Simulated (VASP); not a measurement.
AlGa3N4, 8 atoms in the cell. It takes space group Cmm2 (No. 35, orthorhombic). The conventional cell has a = 6.324 Å, b = 6.324 Å, c = 4.472 Å, α = 90.00°, β = 90.00°, γ = 90.00°. Within 2.5 Å of Al (site symmetry mm2) lie 4 N at 1.89 Å. Ga (site symmetry mm2) has 4 N at 1.92 to 1.99 Å within 2.5 Å. Within 2.6 Å of Ga (site symmetry 2) lie 4 N at 1.95 Å. Within 2.5 Å of N (site symmetry m) lie 1 Al at 1.89 Å and 3 Ga at 1.92 to 1.95 Å. N (site symmetry m) has 1 Al at 1.89 Å and 3 Ga at 1.95 to 1.99 Å within 2.5 Å.  This cell differs from its parent crystal: atom 2 (Ga) moved +0.062 Å along Cartesian [0 0 1].

```yaml
Program: VASP 6.6.1
Task: single point
Functional: PBEsol
Potentials_or_basis: VASP PAW PBE potentials, release 64 (Al, Ga_d, N)
Cutoff: 520 eV
k_mesh: 6 × 6 × 6
Occupations: gaussian, width 0.05 eV
Spin: no spin polarisation
Dipole_correction: no
Further_INCAR_settings: ALGO = Normal; EDIFF = 1e-06; NBANDS = 41
```

Potentials or basis: VASP PAW PBE potentials, release 64 (Al, Ga_d, N).

Command:

```console
$ cat potpaw_PBE.64/Al/POTCAR potpaw_PBE.64/Ga_d/POTCAR potpaw_PBE.64/N/POTCAR > POTCAR
$ mpirun -np 1 vasp_std > vasp.out
```

Hardware: 1 thread of Intel(R) Xeon(R) Processor (Emerald Rapids), on a shared host.

Q: How long does it take, and how much memory?

A: Run time: 2.7 min on 1 thread of Intel(R) Xeon(R) Processor (Emerald Rapids) (shared host), peak memory 0.3 GiB. Counts: scf iterations 14, k points 52.
